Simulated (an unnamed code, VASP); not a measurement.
**One calculation of Cu, two programs**

Contents of POSCAR:

```
Cu
1.0
   -1.4427933200      1.4427933200      1.3760814500
    1.4427933200     -1.4427933200      1.3760814500
    1.4427933200      1.4427933200     -1.3760814500
Cu
1
Direct
    0.0000000000      0.0000000000      0.0000000000
```

INCAR.step1

```
PREC = Accurate ; ENCUT = 520
EDIFF = 1E-5 ; ISMEAR = -1
SIGMA = 0.05 ; LREAL = False
LASPH = True ; NELM = 60
ALGO = Normal ; ISIF = 2
LWAVE = True ; LCHARG = False
GGA = PE ; NBANDS = 12
```

INCAR.step2

```
PREC = Accurate ; ENCUT = 520
EDIFF = 1E-7 ; ISMEAR = -1
SIGMA = 0.05 ; LREAL = False
LASPH = True ; NELM = 60
ALGO = Normal ; ISIF = 2
LWAVE = False ; LCHARG = False
GGA = PE ; LHFCALC = True
AEXX = 1.0 ; ALDAC = 0.0
AGGAC = 0.0 ; PRECFOCK = Normal
ISTART = 1 ; NBANDS = 12
```

The input KPOINTS:

```
regular mesh
0
Gamma
  7 7 7
```

Contents of input:

```
crystal:
  lattice:
    - [-1.44279332, 1.44279332, 1.37608145]
    - [1.44279332, -1.44279332, 1.37608145]
    - [1.44279332, 1.44279332, -1.37608145]
  atoms:
    - { symbol: Cu, position: [0.0, 0.0, 0.0] }
hamiltonian:
  xc: hf
  pseudopotentials: { kind: paw }
kpoints:
  mp_grid: { grid: [7, 7, 7] }
scf:
  occupations: { method: fermi_dirac, width: 0.05 }
output:
  forces: true
  stress: true
  eigenvalues: true
```

Alike in both runs: task single point; functional HF; k mesh 7 × 7 × 7; occupations fermi-dirac, width 0.05 eV; no spin polarisation.

```csv
,VASP,unnamed code
version,VASP 6.6.1,unnamed code
potentials or method,"VASP PAW PBE potentials, release 64 (Cu)",unnamed-code PAW
plane-wave cutoff (eV),520,420
valence electrons in the cell,11,19
```

|  | VASP | unnamed code | unnamed code less VASP |
| --- | --- | --- | --- |
| gap on the k mesh at the Fermi level (eV) | none | none | - |
| pressure (GPa) | 30.1 | 30.4 | +0.23 |
| traceless stress, the component that is largest in VASP (GPa) | -4.66 | -4.65 | +0.009 |

VASP's potentials were made for PBE, not for HF. A gap of «none» marks a metal or a gap that the smearing closes. Both programs put the cell under a high pressure, so it lies far from rest at this level. VASP's potentials hold 11 valence electrons a cell and the unnamed code's 19, so a difference there can come from the potentials and not from the codes.

The k mesh is coarse, so the values compare programs but aren't converged. Noted on the unnamed code's run: Pulay correction over one GPa.

Cost of the runs:

|  | VASP | unnamed code |
| --- | --- | --- |
| wall time | not given | 11 s |
| run on | 1 core | 2 threads |
| processor | Intel Xeon Platinum 8259CL (Skylake/Cascade Lake) | AMD EPYC 7R13 (Zen 3) |
| GPUs | none | 1 NVIDIA H100 GPU |
| launch command | `mpirun -np 1 vasp_std > vasp.out` | not recorded |

Each time is that of a single run on a shared host, so it is rough. A time includes anything else that the run computed. The unnamed code was a development build. These times show the scale of the cost.
